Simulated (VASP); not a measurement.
# Ti3Si in VASP: notebook

Ti3Si is run at these levels: PBE; tasks: single point.

All numbers are computed with VASP 6.6.1; they aren't measurements. Logs are shortened: lines on timing, memory, paths and dates and some standing lists are left out, and cuts for length are marked.

## Step 1: The cell of the first run

The cell holds a slab with vacuum, 4 atoms: a = 2.908 Å, b = 2.908 Å, c = 19.306 Å, α = 90.00°, β = 90.00°, γ = 90.00°.

## Step 2: Single point, PBE

File INCAR:

```
SYSTEM = Ti3Si
PREC = Accurate
ENCUT = 400
EDIFF = 1E-6
ISMEAR = 0
SIGMA = 0.1
LREAL = .FALSE.
LASPH = .TRUE.
NELM = 120
ALGO = Normal
ISIF = 2
LWAVE = .FALSE.
LCHARG = .TRUE.
LDIPOL = .TRUE.
IDIPOL = 3
DIPOL = 0.5 0.5 0.354
GGA = PE
LELF = .TRUE.
LVHAR = .TRUE.
LVACPOTAV = .TRUE.
NBANDS = 28
GGA_COMPAT = .FALSE.
NELMDL = -8
```

File KPOINTS:

```
Automatic mesh
0
G
  9 9 1
  0 0 0
```

File POSCAR:

```
Ti3Si
1.0
    2.9075446931      0.0000000000      0.0000000000
    0.0000000000      2.9075446931      0.0000000000
    0.0000000000      0.0000000000     19.3059825779
Ti Si
3 1
Direct
    0.5000000000      0.5000000000      0.2071896617
    0.0000000000      0.0000000000      0.3057583565
    0.5000000000      0.5000000000      0.4043297225
    1.0000000000      1.0000000000      0.4990941838
```

Potentials or basis: VASP PAW PBE potentials, release 64 (Ti_sv, Si).

The run is started by

```sh
$ cat potpaw_PBE.64/Ti_sv/POTCAR potpaw_PBE.64/Si/POTCAR > POTCAR
$ mpirun -np 1 vasp_std > vasp.out
```

OUTCAR:

```text
SYSTEM = Ti3Si
   PREC = Accurate
   ENCUT = 400
   EDIFF = 1E-6
   ISMEAR = 0
   LREAL = .FALSE.
   LASPH = .TRUE.
   NELM = 120
   ISIF = 2
   GGA = PE
   NELMDL = -8

 ion  position               nearest neighbor table
   1  0.500  0.500  0.207-   2 2.80   2 2.80   2 2.80   2 2.80
   2  0.000  0.000  0.306-   1 2.80   1 2.80   1 2.80   1 2.80   3 2.80   3 2.80   3 2.80   3 2.80

   3  0.500  0.500  0.404-   4 2.75   4 2.75   4 2.75   4 2.75   2 2.80   2 2.80   2 2.80   2 2.80

   4  0.000  0.000  0.499-   3 2.75   3 2.75   3 2.75   3 2.75

  LATTYP: Found a simple tetragonal cell.
 ALAT       =     2.9075446931
 C/A-ratio  =     6.6399607283

  Lattice vectors:

 A1 = (   2.9075446931,   0.0000000000,   0.0000000000)
 A2 = (   0.0000000000,   2.9075446931,   0.0000000000)
 A3 = (   0.0000000000,   0.0000000000,  19.3059825779)

Analysis of symmetry for initial positions (statically):
=====================================================================
 Subroutine PRICEL returns:
 Original cell was already a primitive cell.

 Routine SETGRP: Setting up the symmetry group for a
 simple tetragonal supercell.

 Subroutine GETGRP returns: Found  8 space group operations
 (whereof  8 operations were pure point group operations)
 out of a pool of 16 trial point group operations.

The static configuration has the point symmetry C_4v.

Analysis of symmetry for dynamics (positions and initial velocities):
=====================================================================
 Subroutine PRICEL returns:
 Original cell was already a primitive cell.

 Routine SETGRP: Setting up the symmetry group for a
 simple tetragonal supercell.

 Subroutine GETGRP returns: Found  8 space group operations
 (whereof  8 operations were pure point group operations)
 out of a pool of 16 trial point group operations.

The dynamic configuration has the point symmetry C_4v.

 Subroutine INISYM returns: Found  8 space group operations
 (whereof  8 operations are pure point group operations),
 and found     1 'primitive' translations

----------------------------------------------------------------------------------------

                                     Primitive cell

  volume of cell :     163.2092

  direct lattice vectors                    reciprocal lattice vectors
     2.907544693  0.000000000  0.000000000     0.343932804  0.000000000  0.000000000
     0.000000000  2.907544693  0.000000000     0.000000000  0.343932804  0.000000000
     0.000000000  0.000000000 19.305982578     0.000000000  0.000000000  0.051797415

  length of vectors
     2.907544693  2.907544693 19.305982578     0.343932804  0.343932804  0.051797415

  position of ions in fractional coordinates (direct lattice)
     0.500000000  0.500000000  0.207189662
     0.000000000  0.000000000  0.305758357
     0.500000000  0.500000000  0.404329723
     0.000000000  0.000000000  0.499094184

  ion indices of the primitive-cell ions
   primitive index   ion index
                 1           1
                 2           2
                 3           3
                 4           4

----------------------------------------------------------------------------------------

 KPOINTS: Automatic mesh

Automatic generation of k-mesh.
 Grid dimensions read from file:
 generate k-points for:    9    9    1

 Generating k-lattice:

  Cartesian coordinates                     Fractional coordinates (reciprocal lattice)
     0.038214756  0.000000000  0.000000000     0.111111111  0.000000000  0.000000000
     0.000000000  0.038214756  0.000000000     0.000000000  0.111111111  0.000000000
     0.000000000  0.000000000  0.051797415     0.000000000  0.000000000  1.000000000

  Length of vectors
     0.038214756  0.038214756  0.051797415

  Shift w.r.t. Gamma in fractional coordinates (k-lattice)
     0.000000000  0.000000000  0.000000000

 Subroutine IBZKPT returns following result:
 ===========================================

 Found     15 irreducible k-points:

 Following reciprocal coordinates:
            Coordinates               Weight
  0.000000  0.000000  0.000000      1.000000
  0.111111  0.000000  0.000000      4.000000
  0.222222  0.000000  0.000000      4.000000
  0.333333  0.000000  0.000000      4.000000
  0.444444  0.000000  0.000000      4.000000
  0.111111  0.111111  0.000000      4.000000
  0.222222  0.111111  0.000000      8.000000
  0.333333  0.111111  0.000000      8.000000
  0.444444  0.111111  0.000000      8.000000
  0.222222  0.222222  0.000000      4.000000
  0.333333  0.222222  0.000000      8.000000
  0.444444  0.222222  0.000000      8.000000
  0.333333  0.333333  0.000000      4.000000
  0.444444  0.333333  0.000000      8.000000
  0.444444  0.444444  0.000000      4.000000
   k-points           NKPTS =     15   k-points in BZ     NKDIM =     15   number of bands    NBANDS=     28
   number of dos      NEDOS =    301   number of ions     NIONS =      4
   total plane-waves  NPLWV =  50400
   dimension x,y,z NGX =    20 NGY =   20 NGZ =  126
   dimension x,y,z NGXF=    40 NGYF=   40 NGZF=  252
   ions per type =               3   1
   NGX,Y,Z   is equivalent  to a cutoff of  11.44, 11.44, 10.85 a.u.
   NGXF,Y,Z  is equivalent  to a cutoff of  22.87, 22.87, 21.70 a.u.
 SYSTEM =  Ti3Si
   PREC   = accura    normal or accurate (medium, high low for compatibility)
   ISTART =      0    job   : 0-new  1-cont  2-samecut
   ICHARG =      2    charge: 1-file 2-atom 10-const
   ISPIN  =      1    spin polarized calculation?
   LNONCOLLINEAR =      F non collinear calculations
   LSORBIT =      F    spin-orbit coupling
   LASPH  =      T    aspherical Exc in radial PAW
   ENCUT  =  400.0 eV  29.40 Ry    5.42 a.u.   4.74  4.74 31.48*2*pi/ulx,y,z
   NELM   =    120;   NELMIN=  2; NELMDL= -8     # of ELM steps
   EDIFF  = 0.1E-05   stopping-criterion for ELM
   LREAL  =      F    real-space projection
   EDIFFG = 0.1E-04   stopping-criterion for IOM
   NSW    =      0    number of steps for IOM
   IBRION =     -1    ionic relax: 0-MD 1-quasi-New 2-CG
   NFREE  =      0    steps in history (QN), initial steepest desc. (CG)
   ISIF   =      2    stress and relaxation
   ISYM   =      2    0-nonsym 1-usesym 2-fastsym
   POTIM  = 0.5000    time-step for ionic-motion
   TEBEG  =    0.0;   TEEND  =   0.0 temperature during run
   PSTRESS=    0.0 pullay stress
   NELECT =      40.0000    total number of electrons
   NUPDOWN=      -1.0000    fix difference up-down
   EMIN   =  10.00;   EMAX   =-10.00  energy-range for DOS
   EFERMI =   0.00;   METHOD = LEGACY
   ISMEAR =     0;   SIGMA  =   0.10  broadening in eV -4-tet -1-fermi 0-gaus
   EFERMI_NEDOS =   21; number of points for ismear=-14 and -15
   IALGO  =     38    algorithm
   IMIX   =      4    mixing-type and parameters
     AMIX     =   0.40;   BMIX     =  1.00
     AMIX_MAG =   1.60;   BMIX_MAG =  1.00
  volume/ion in A,a.u.               =      40.80       275.35
  Fermi-wavevector in a.u.,A,eV,Ry     =   1.024503  1.936030 14.280764  1.049607
  Thomas-Fermi vector in A             =   2.158294
   LORBIT       =      0    0 simple, 1 ext, 2 COOP (PROOUT), +10 PAW based schemes
   GGA     = PE    functional components
   LHFCALC =     F    Hartree Fock is set to
   AEXX    =    0.0000 exact exchange contribution
   IVDW    =     0    specifies the selected vdW correction
   LEPSILON=     F    determine dielectric tensor
   LRPA    =     F    only Hartree local field effects (RPA)
 non-spin polarized calculation
 Gauss-broadening in eV      SIGMA  =   0.10
  energy-cutoff  :      400.00
  volume of cell :      163.21
 maximum number of plane-waves:      2987
 NGX is ok and might be reduce to    20
   NGX =  9   NGY =  9   NGZ = 63

 dipolmoment           0.000000      0.000000     -0.229808 electrons x Angstroem

 number of electron      40.0000022 magnetization

 dipolmoment           0.000000      0.000000      0.053692 electrons x Angstroem

 Free energy of the ion-electron system (eV)
  ---------------------------------------------------
  ext. energy  EPLUGINS =         0.00000000
  ---------------------------------------------------
  free energy    TOTEN  =       -27.47334000 eV

  energy without entropy =      -27.43994822  energy(sigma->0) =      -27.45664411

 E-fermi :   0.9557     XC(G=0):  -5.6262

 val. band max:        0.9454726444   @ k =   0.3333   0.0000   0.0000
 cond. band min:       1.0171025594   @ k =   0.3333   0.1111   0.0000
 fundamental gap:      0.0716299150
 Fermi energy:         0.9557125151

 k-point     1 :       0.0000    0.0000    0.0000
  band No.  band energies     occupation
      1     -55.8588      2.00000
      2     -55.7018      2.00000
      3     -55.4114      2.00000
      4     -32.2848      2.00000
      5     -32.0904      2.00000
      6     -31.9076      2.00000
[... 20 lines left out ...]
     27       3.4383      0.00000
     28       3.5092      0.00000

 k-point     2 :       0.1111    0.0000    0.0000
  band No.  band energies     occupation
      1     -55.8528      2.00000
      2     -55.6955      2.00000
      3     -55.4089      2.00000
      4     -32.2760      2.00000
      5     -32.0999      2.00000
      6     -31.9455      2.00000
[... 20 lines left out ...]
     27       3.4080      0.00000
     28       3.4743      0.00000

 k-point     3 :       0.2222    0.0000    0.0000
  band No.  band energies     occupation
      1     -55.8378      2.00000
      2     -55.6793      2.00000
      3     -55.4029      2.00000
      4     -32.2614      2.00000
      5     -32.1404      2.00000
      6     -32.0267      2.00000
[... 20 lines left out ...]
     27       2.9977      0.00000
     28       3.2054      0.00000

 k-point     4 :       0.3333    0.0000    0.0000
  band No.  band energies     occupation
      1     -55.8207      2.00000
      2     -55.6603      2.00000
      3     -55.3964      2.00000
      4     -32.2696      2.00000
      5     -32.2295      2.00000
      6     -32.0720      2.00000
[... 20 lines left out ...]
     27       2.9131      0.00000
     28       2.9932      0.00000

 k-point     5 :       0.4444    0.0000    0.0000
  band No.  band energies     occupation
      1     -55.8097      2.00000
      2     -55.6479      2.00000
      3     -55.3927      2.00000
      4     -32.3040      2.00000
      5     -32.2892      2.00000
      6     -32.1483      2.00000
[... 20 lines left out ...]
     27       3.1285      0.00000
     28       3.4066      0.00000

 k-point     6 :       0.1111    0.1111    0.0000
  band No.  band energies     occupation
      1     -55.8471      2.00000
      2     -55.6893      2.00000
      3     -55.4063      2.00000
      4     -32.2674      2.00000
      5     -32.1023      2.00000
      6     -31.9485      2.00000
[... 184 lines left out ...]
      5     -32.2397      2.00000
      6     -32.1441      2.00000
[... 20 lines left out ...]
     27       3.2693      0.00000
     28       3.9835      0.00000

 k-point    13 :       0.3333    0.3333    0.0000
  band No.  band energies     occupation
      1     -55.7891      2.00000
      2     -55.6269      2.00000
      3     -55.3703      2.00000
      4     -32.2145      2.00000
      5     -32.1719      2.00000
      6     -32.1424      2.00000
[... 20 lines left out ...]
     27       3.2802      0.00000
     28       3.6503      0.00000

 k-point    14 :       0.4444    0.3333    0.0000
  band No.  band energies     occupation
      1     -55.7796      2.00000
      2     -55.6168      2.00000
      3     -55.3625      2.00000
      4     -32.2440      2.00000
      5     -32.2153      2.00000
      6     -32.1359      2.00000
[... 20 lines left out ...]
     27       3.4152      0.00000
     28       4.0683      0.00000

 k-point    15 :       0.4444    0.4444    0.0000
  band No.  band energies     occupation
      1     -55.7708      2.00000
      2     -55.6078      2.00000
      3     -55.3537      2.00000
      4     -32.2513      2.00000
      5     -32.2499      2.00000
      6     -32.1372      2.00000
[... 20 lines left out ...]
     27       3.9779      0.00000
     28       4.3132      0.00000

------------------------ aborting loop because EDIFF is reached ----------------------------------------

  FORCE on cell =-STRESS in cart. coord.  units (eV):
  Direction    XX          YY          ZZ          XY          YZ          ZX
  --------------------------------------------------------------------------------------
  -------------------------------------------------------------------------------------
  Total       -2.2941519     -2.2941519      0.6531805      0.0000000      0.0000000      0.0000000
  in kB      -22.5210194    -22.5210194      6.4120821      0.0000000      0.0000000      0.0000000
  external PRESSURE =     -12.8766522 kB  Pullay stress =       0.0000000 kB

 VOLUME and BASIS-vectors are now :
 -----------------------------------------------------------------------------
  energy-cutoff  :      400.00
  volume of cell :      163.21
      direct lattice vectors                 reciprocal lattice vectors
     2.907544693  0.000000000  0.000000000     0.343932804  0.000000000  0.000000000
     0.000000000  2.907544693  0.000000000     0.000000000  0.343932804  0.000000000
     0.000000000  0.000000000 19.305982578     0.000000000  0.000000000  0.051797415

 POSITION                                       TOTAL-FORCE (eV/Angst)
 -----------------------------------------------------------------------------------
      1.45377      1.45377      4.00000         0.000000     -0.000000      0.030649
      0.00000      0.00000      5.90297         0.000000      0.000000     -0.564335
      1.45377      1.45377      7.80598         0.000000     -0.000000      0.539030
      0.00000      0.00000      9.63550         0.000000     -0.000000     -0.005343
 -----------------------------------------------------------------------------------
    total drift:                                0.000000      0.000000      0.000439

  FREE ENERGIE OF THE ION-ELECTRON SYSTEM (eV)
  ---------------------------------------------------
  free  energy   TOTEN  =       -27.4733400035 eV

  energy  without entropy=      -27.4399482216  energy(sigma->0) =      -27.45664411

 vacuum level on the upper side and lower side of the slab         5.965         4.816
```

Run time: 65 s. Hardware: 1 thread of Intel Xeon 8481C, shared host; peak memory 0.23 GiB.

Results:

```yaml
Free_energy: -27.4733 eV
Largest_force: 0.564 eV/Å
Band_gap_on_the_k_mesh: zero (bands 20 and 21 overlap by 0.37 eV)
```

Forces in eV/Å, atoms in the order of the input:
```
Ti   0.000  0.000  0.031
Ti   0.000  0.000 -0.564
Ti   0.000  0.000  0.539
Si   0.000  0.000 -0.005
```

Levels at points of the mesh, in eV from the Fermi level:
```tsv
k point	band 16	band 17	band 18	band 19	band 20	band 21	band 22	band 23	band 24	band 25
(0.00, 0.00, 0.00)	-2.80	-1.67	-0.72	-0.26	0.10	0.69	0.97	0.97	1.72	1.72
```

## Step 3: Single point, PBE

File INCAR:

```
PREC = Accurate
ENCUT = 400
EDIFF = 1E-6
ISMEAR = 0
SIGMA = 0.1
LREAL = F
LASPH = T
NELM = 120
ALGO = Normal
ISIF = 2
LWAVE = F
LCHARG = F
LDIPOL = T
IDIPOL = 3
DIPOL = 0.5 0.5 0.365
GGA = PE
NBANDS = 28
GGA_COMPAT = F
NELMDL = -8
```

File KPOINTS:

```
Automatic mesh
0
Gamma
  9 9 1
```

Edit POSCAR of step 2 so:

```diff
@@ -11,2 +11,2 @@
     0.5000000000      0.5000000000      0.4043297225
-    1.0000000000      1.0000000000      0.4990941838
+    0.5000000000      0.5000000000      0.5431346923
```

Potentials or basis: VASP PAW PBE potentials, release 64 (Ti_sv, Si).

The run is started by

```sh
$ cat potpaw_PBE.64/Ti_sv/POTCAR potpaw_PBE.64/Si/POTCAR > POTCAR
$ mpirun -np 1 vasp_std > vasp.out
```

OUTCAR:

```text
PREC = Accurate
   ENCUT = 400
   EDIFF = 1E-6
   ISMEAR = 0
   LREAL = F
   LASPH = T
   NELM = 120
   ISIF = 2
   GGA = PE
   NELMDL = -8

 ion  position               nearest neighbor table
   1  0.500  0.500  0.207-   2 2.80   2 2.80   2 2.80   2 2.80
   2  0.000  0.000  0.306-   1 2.80   1 2.80   1 2.80   1 2.80   3 2.80   3 2.80   3 2.80   3 2.80

   3  0.500  0.500  0.404-   4 2.68   2 2.80   2 2.80   2 2.80   2 2.80
   4  0.500  0.500  0.543-   3 2.68

  LATTYP: Found a simple tetragonal cell.
 ALAT       =     2.9075446931
[... 660 lines left out ...]
  -------------------------------------------------------------------------------------
  Total       -4.1659332     -4.1659332      0.3995661      0.0000000      0.0000000      0.0000000
  in kB      -40.8957501    -40.8957501      3.9224240      0.0000000      0.0000000      0.0000000
  external PRESSURE =     -25.9563587 kB  Pullay stress =       0.0000000 kB

 VOLUME and BASIS-vectors are now :
 -----------------------------------------------------------------------------
  energy-cutoff  :      400.00
  volume of cell :      163.21
      direct lattice vectors                 reciprocal lattice vectors
     2.907544693  0.000000000  0.000000000     0.343932804  0.000000000  0.000000000
     0.000000000  2.907544693  0.000000000     0.000000000  0.343932804  0.000000000
     0.000000000  0.000000000 19.305982578     0.000000000  0.000000000  0.051797415

 POSITION                                       TOTAL-FORCE (eV/Angst)
 -----------------------------------------------------------------------------------
      1.45377      1.45377      4.00000         0.000000     -0.000000     -0.078988
      0.00000      0.00000      5.90297         0.000000      0.000000     -0.208022
      1.45377      1.45377      7.80598         0.000000      0.000000      0.287632
      1.45377      1.45377     10.48575         0.000000      0.000000     -0.000622
 -----------------------------------------------------------------------------------
    total drift:                                0.000000      0.000000      0.000477

  FREE ENERGIE OF THE ION-ELECTRON SYSTEM (eV)
  ---------------------------------------------------
  free  energy   TOTEN  =       -26.4431621069 eV

  energy  without entropy=      -26.3967543368  energy(sigma->0) =      -26.41995822

 vacuum level on the upper side and lower side of the slab         5.787         4.519
```

Wall time 71 s (1 thread of Intel Xeon 8481C, shared host); peak memory 0.23 GiB.

Results:

| Item | Value |
| --- | --- |
| Free energy | -26.4432 eV |
| Largest force | 0.288 eV/Å |
| Band gap on the k mesh | zero (bands 20 and 21 overlap by 0.21 eV) |

Forces in eV/Å, atoms in the order of the input:
```
Ti   0.000  0.000 -0.079
Ti   0.000  0.000 -0.208
Ti   0.000  0.000  0.288
Si   0.000  0.000 -0.001
```

Levels at points of the mesh, in eV from the Fermi level:
```
           k point  band 17  band 18  band 19  band 20  band 21  band 22  band 23  band 24
(0.00, 0.00, 0.00)    -1.84    -1.62    -0.59    -0.01     0.75     1.09     1.09     1.96
```

The gap in the log of VASP goes by the Fermi energy; the results here count the filled bands.